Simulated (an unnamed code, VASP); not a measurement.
## One calculation of TaSeO, two programs

```
Ta Se O
1.0
     4.30751    0.00000    0.00000
    -2.15376    3.73042    0.00000
     0.00000    0.00000   23.80000
Ta Se O
1 1 1
Direct
  0.00000 0.00000 0.29412
  0.66667 0.33333 0.29412
  0.33333 0.66667 0.29412
```

Alike in both runs: functional PBE; k mesh 6 × 6 × 1; occupations gaussian, width 0.1 eV; collinear spin.

The unnamed code relaxed the structure, and its values are those at the end. VASP's run is a single point on that final structure, the one shown.

|  | VASP | unnamed code |
| --- | --- | --- |
| version | VASP 6.6.1 | unnamed code |
| potentials or method | VASP PAW PBE potentials, release 64 (Ta_pv, Se, O) | scalar-relativistic, plane waves, PAW |
| plane-wave cutoff (eV) | 520 | 420 |
| valence electrons in the cell | 23 | 35 |

VASP gave:

```
gap on the k mesh at the Fermi level (eV)                     : none
net moment per atom (μB)                                      : 0.37
size of the moment on the site where the two differ most (μB) : 0.77
```

**Question.** What did the unnamed code give for the same quantities?

**Answer.** gap on the k mesh at the Fermi level (eV): none; net moment per atom (μB): 0.37; size of the moment on the site where the two differ most (μB): 0.58.

Site moments also hang on the region over which each program counts them. A gap of «none» marks a metal or a gap that the smearing closes. VASP's potentials hold 23 valence electrons a cell and the unnamed code's 35, so a difference there can come from the potentials and not from the codes. The unnamed code's warnings: slab cell height set.

Spin-orbit coupling is off throughout.

Run times:

|  | unnamed code | VASP |
| --- | --- | --- |
| wall time | 258 s | not given |
| run on | 1 thread | 1 core |
| processor | Arm Neoverse V1 | Intel Xeon 8259CL |
| launch command | `dft run input.yaml --threads 1 --pin off --max-ram 2048MiB --backend cpu --events-out ev --progress --plain --runs-dir out` | `mpirun -np 1 vasp_std > vasp.out` |

Each run was timed once on a host shared with other jobs, which can slow it. The unnamed code's time covers its whole relaxation, of 9 steps. The unnamed code was a development build. These times show the scale of the cost.
